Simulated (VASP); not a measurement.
Runs of VASP 6.6.1 on BN. The structure is that of space group P6_3/mmc (No. 194), or close to it. The cells are those of the table. 

```csv
task,cell,k mesh,gap on the mesh (eV),pressure (GPa)
single point,"a = 2.504, b = 2.504, c = 6.661 Å, angles 90.0, 90.0, 120.0°, 4 atoms",10 × 10 × 4,(a),3.2
relaxation of shape and atoms at fixed volume,"relaxed from a = 2.504, b = 2.504, c = 6.661 Å, angles 90.0, 90.0, 120.0°, 4 atoms",10 × 10 × 4,4.23,2.6
single point,"a = 2.506, b = 2.506, c = 6.653 Å, angles 90.0, 90.0, 120.0°, 4 atoms",15 × 15 × 6,4.29,2.8
single point,"a = 2.506, b = 2.506, c = 6.653 Å, angles 90.0, 90.0, 120.0°, 4 atoms",10 × 10 × 4,4.23,2.8
```

Alike in all rows: level PBE; potentials or basis VASP PAW PBE potentials, release 64 (B, N); no spin polarisation; cutoff (eV) 600; smearing gaussian 0.05 eV.

Question: Fill in the values left out.

Answer: (a) 4.24.

Caveats: this functional lacks dispersion, which binds layers or chains, so the pressure and a relaxed spacing across them are unreliable; the cell stands under pressure (at least some runs).

A k mesh can miss the band edges.

Wall time of the runs with 4 atoms in the input: PBE cell relaxation, 16 s; PBE single point (3 runs), 18 to 65 s each. They ran on one MPI rank of Intel Xeon (Emerald Rapids) or Intel Xeon 8481C. Launch command: `mpirun -np 1 vasp_std > vasp.out`. The times give a sense of scale, and aren't a controlled comparison. The hosts were shared with other jobs.
